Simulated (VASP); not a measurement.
Set up this calculation in VASP 6.6.1, as the native input.

* Task: single point
* Functional: LDA
* Potentials or basis: VASP PAW LDA potentials, release 64 (Al, N)
* Cutoff: 520 eV
* k mesh: 9 × 9 × 1
* Occupations: gaussian, width 0.02 eV
* Spin: no spin polarisation
* Dipole correction: yes
* Further INCAR settings: ALGO = Normal; EDIFF = 1e-06; NBANDS = 11; NELMDL = -8

The structure of AlN lies in POSCAR:

```
AlN
1.0
    3.0960000000      0.0000000000      0.0000000000
   -1.5480000000      2.6812146501      0.0000000000
    0.0000000000      0.0000000000     28.0000000000
Al N
1 1
Direct
    0.3333333333      0.6666666667      0.5178571429
    0.6666666667      0.3333333333      0.4821428571
```

These files were run (other wordings do the same):

INCAR

```
SYSTEM = AlN
ALGO = Normal
DIPOL = 0.5 0.5 0.500
EDIFF = 1E-6
ENCUT = 520
GGA_COMPAT = .False.
IDIPOL = 3
ISIF = 2
ISMEAR = 0
LASPH = .True.
LCHARG = .True.
LDIPOL = .True.
LELF = .True.
LREAL = .False.
LVACPOTAV = .True.
LVHAR = .True.
LWAVE = .False.
NBANDS = 11
NELM = 120
NELMDL = -8
PREC = Accurate
SIGMA = 0.02
```

KPOINTS

```
k-points
0
Gamma
  9 9 1
  0 0 0
```

Potentials or basis: VASP PAW LDA potentials, release 64 (Al, N).

Launch:

```sh
$ cat potpaw_LDA.64/Al/POTCAR potpaw_LDA.64/N/POTCAR > POTCAR
$ mpirun -np 1 vasp_std > vasp.out
```

Results of the run:

```yaml
Largest_force: 5.932 eV/Å
Band_gap_on_the_k_mesh: zero (bands 4 and 5 overlap by 0.12 eV)
```

It took 46 s on 1 thread of Intel Xeon 8481C (shared host), peak memory 0.26 GiB.
